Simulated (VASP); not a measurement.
A run of VASP 6.6.1 is set up as follows.

INCAR

```
SYSTEM = CdS
  PREC = Accurate
  ENCUT = 600
  EDIFF = 1E-8
  ISMEAR = -1
  SIGMA = 0.1
  LREAL = .FALSE.
  LASPH = .TRUE.
  NELM = 80
  ALGO = Normal
  ISIF = 3
  LWAVE = .FALSE.
  LCHARG = .FALSE.
  GGA = PS
  IBRION = 6
  NFREE = 2
  POTIM = 0.015
  NSW = 1
```

Contents of KPOINTS:

```
regular mesh
0
G
  16 16 16
  0 0 0
```

Contents of POSCAR:

```
CdS
1.0
    0.0000000000      2.6143035968      2.6143035968
    2.6143035968      0.0000000000      2.6143035968
    2.6143035968      2.6143035968      0.0000000000
Cd S
1 1
Direct
    0.0000000000      0.0000000000      0.0000000000
    0.5000000000      0.5000000000      0.5000000000
```

Potentials or basis: VASP PAW PBE potentials, release 64 (Cd, S).

Run with:

```sh
$ cat potpaw_PBE.64/Cd/POTCAR potpaw_PBE.64/S/POTCAR > POTCAR
$ mpirun -np 1 vasp_std > vasp.out
```

Problem. Estimate the elastic constants C11, C12, C44.

Solution. 240, 79, 34 GPa.

Problem. What does it give for the Voigt bulk modulus?

Solution. 133 GPa.

Problem. What does it give for the highest phonon frequency at Γ, LO-TO splitting left out?

Solution. 204 cm⁻¹.

Phonon frequencies in cm⁻¹ (negative: imaginary):
```
              q point        frequencies
(0.000, 0.000, 0.000)  0 0 0 204 204 204
```

On the elastic constants: the cell is under a pressure of 10.8 GPa, the mean of the first three numbers on OUTCAR's first "in kB" line. By convention, VASP's IBRION = 6 tables give the curvature of the energy in logarithmic strain, while the moduli and stability follow from the slopes of stress against strain. In a stressed cell the two differ by the pressure in the nine constants of the upper-left block (C11, C12, …, C33). So 10.8 GPa was added to those nine, and the others, such as C44, are unchanged. That makes C11 240 GPa in place of 229, and the Voigt bulk modulus 133 GPa in place of 122.

Caveat: the cell is under stress, which shifts elastic constants; the PAW data sets were made with another functional, which shifts forces and pressure a little.

The PBEsol elastic-constant run behind this (2 atoms in its input) needed 90 min of wall time on one MPI rank of Intel Xeon 8259CL. The host was shared with other jobs, which can slow a run.
